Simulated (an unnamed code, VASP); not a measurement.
## One calculation of SnO2, two programs

```
Sn O
1.0
     4.90940    0.00000    0.00000
     0.00000    4.90941    0.00000
     0.00000    0.00000    3.38159
Sn O
2 4
Cartesian
  2.4547 2.4547 1.6908
  0.0000 0.0000 0.0000
  1.5144 1.5145 0.0000
  3.9691 0.9402 1.6908
  0.9403 3.9692 1.6908
  3.3950 3.3950 0.0000
```

Alike in both runs: functional PBE; k mesh 6 × 6 × 10; occupations gaussian, width 0.05 eV; no spin polarisation.

The unnamed code relaxed the structure, and its values are those at the end. VASP's run is a single point on that final structure, the one shown.

|  | VASP | unnamed code |
| --- | --- | --- |
| version | VASP 6.6.1 | unnamed code |
| potentials or method | VASP PAW PBE potentials, release 64 (Sn_d, O) | scalar-relativistic, plane waves, PAW |
| plane-wave cutoff (eV) | 520 | 520 |
| valence electrons in the cell | 52 | 52 |

The unnamed code gave:

```
gap on the k mesh at the Fermi level (eV) : 0.07
least direct gap on the mesh (eV)         : 0.17
pressure (GPa)                            : -11.9
rms of the force components (eV/Å)        : 0.000
```

What did VASP give for the same quantities?

gap on the k mesh at the Fermi level (eV): 0.07; least direct gap on the mesh (eV): 0.18; pressure (GPa): -11.4; rms of the force components (eV/Å): 0.007.

The unnamed code's warnings: stress scf threshold loose.

Time and hardware:

|  | unnamed code | VASP |
| --- | --- | --- |
| wall time | 11 s | not given |
| run on | 2 threads | 1 core |
| processor | AMD EPYC 9R45 (Zen 5) | Intel Xeon Platinum 8559C (Emerald Rapids) |
| launch command | `dft run input.yaml --threads 2 --pin off --max-ram 4096MiB --backend cpu --events-out ev --progress --plain --runs-dir out` | `mpirun -np 1 vasp_std > vasp.out` |

Each run was timed once on a shared host, so it is rough. The unnamed code's time covers its whole relaxation, of 4 steps. The unnamed code was a development build. These times show the scale of the cost.
